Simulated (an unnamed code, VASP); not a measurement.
## I: VASP beside the unnamed code

```
I
1.0
     4.35311    0.00000    0.00000
     1.71770    3.99989    0.00000
     0.00000    0.00000    9.79344
I
4
Direct
  0.85070 0.14930 0.88440
  0.35070 0.64930 0.61560
  0.14930 0.85070 0.11560
  0.64930 0.35070 0.38440
```

Alike in both runs: task relaxation of cell and atoms; functional PBE; k mesh 6 × 6 × 2; no spin polarisation.

```csv
,VASP,unnamed code
version,VASP 6.6.1,unnamed code
potentials or method,"VASP PAW PBE potentials, release 64 (I), cutoff 600 eV","plane waves, PAW"
occupations,"gaussian, width 0.01 eV",fixed
valence electrons in the cell,28,68
```

The unnamed code gave:

```
relaxed volume (Å³/atom)                                                      : 51.17
relaxed length of the cell vector where the two differ most in proportion (Å) : 5.057
```

Q: Which values does VASP return?

A: Relaxed volume (Å³/atom): 51.46; relaxed length of the cell vector where the two differ most in proportion (Å): 5.085.

VASP's potentials hold 28 valence electrons a cell and the unnamed code's 68, so a difference there can come from the potentials and not from the codes.

Neither program's run includes spin-orbit coupling. Noted on VASP's run: the volume moved by over 15 %.

Time and hardware:

- unnamed code: 113 s of wall time on 1 thread of an Arm Neoverse V2.

Each time is that of a single run on a host shared with other jobs, which can slow it. The unnamed code's time covers its whole relaxation, of 13 steps. The unnamed code was a development build. These times show the scale of the cost.
